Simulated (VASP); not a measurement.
Wanted: the native input for a VASP 6.6.1 run.

```yaml
Task: single point
Functional: LDA
Potentials_or_basis: VASP PAW LDA potentials, release 64 (Li_sv, F)
Cutoff: 750 eV
k_mesh: 4 × 4 × 4
Occupations: gaussian, width 0.01 eV
Spin: no spin polarisation
Dipole_correction: no
Further_INCAR_settings: ALGO = Normal; EDIFF = 1e-06; NBANDS = 12
```

The structure of LiF lies in POSCAR:

```
LiF
1.0
    0.0000000000      2.1446105498      2.1446105498
    2.1446105498      0.0000000000      2.1446105498
    2.1446105498      2.1446105498      0.0000000000
Li F
1 1
Direct
    0.0000000000      0.0000000000      0.0000000000
    0.2500000000      0.2500000000      0.2500000000
```

The input as run:

INCAR

```
SYSTEM = LiF
ALGO = Normal ; EDIFF = 1E-6
ENCUT = 750 ; GGA = CA
GGA_COMPAT = .False. ; ISIF = 2
ISMEAR = 0 ; LASPH = .True.
LCHARG = .False. ; LREAL = .False.
LWAVE = .False. ; NBANDS = 12
NELM = 120 ; PREC = Accurate
SIGMA = 0.01
```

KPOINTS

```
k-points
0
Gamma
  4 4 4
  0 0 0
```

Potentials or basis: VASP PAW LDA potentials, release 64 (Li_sv, F).

Run with:

```console
$ cat potpaw_LDA.64/Li_sv/POTCAR potpaw_LDA.64/F/POTCAR > POTCAR
$ mpirun -np 1 vasp_std > vasp.out
```

Results of the run:

| Item | Value |
| --- | --- |
| Pressure | -3.8 GPa |
| Band gap on the k mesh | 7.60 eV, direct |

Caveat: the k points lie up to 0.63 Å⁻¹ apart.

Wall time 6.2 s on 1 thread of Intel(R) Xeon(R) Platinum 8375C CPU @ 2.90GHz (Ice Lake), on a shared host, peak memory 0.12 GiB.
